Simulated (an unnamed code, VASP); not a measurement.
Two plane-wave programs on Y

```
Y
1.0
     5.62301    0.00000    0.00000
    -2.81150    4.86967    0.00000
     0.00000    0.00000    3.51464
Y
3
Direct
  0.00000 0.00000 0.00000
  0.33333 0.66667 0.50000
  0.66667 0.33333 0.50000
```

Alike in both runs: task single point; functional BLYP; k mesh 7 × 7 × 10; occupations fermi-dirac, width 0.1 eV; no spin polarisation.

```csv
,VASP,unnamed code
version,VASP 6.6.1,unnamed code
potentials or method,"VASP PAW PBE potentials, release 64 (Y_sv)","plane waves (420 eV) with PAW, scalar-relativistic"
plane-wave cutoff (eV),520,420
valence electrons in the cell,33,33
```

The unnamed code gave:

- pressure (GPa): 1.7
- traceless stress, the component that is largest in VASP (GPa): -0.10

Q: Estimate VASP's values.

A: Pressure (GPa): 1.6; traceless stress, the component that is largest in VASP (GPa): -0.11.

VASP's potentials were made for PBE, not for BLYP.

Time and hardware:

|  | VASP | unnamed code |
| --- | --- | --- |
| wall time | not given | 1.4 s |
| run on | 1 core | 2 threads |
| processor | AMD EPYC 7571 | Intel Xeon 6975P-C (Granite Rapids) |
| launch command | `mpirun -np 1 vasp_std > vasp.out` | not recorded |

Each time is that of a single run on a host shared with other jobs, which can slow it. A run may also have computed things that aren't shown. The unnamed code was a development build.
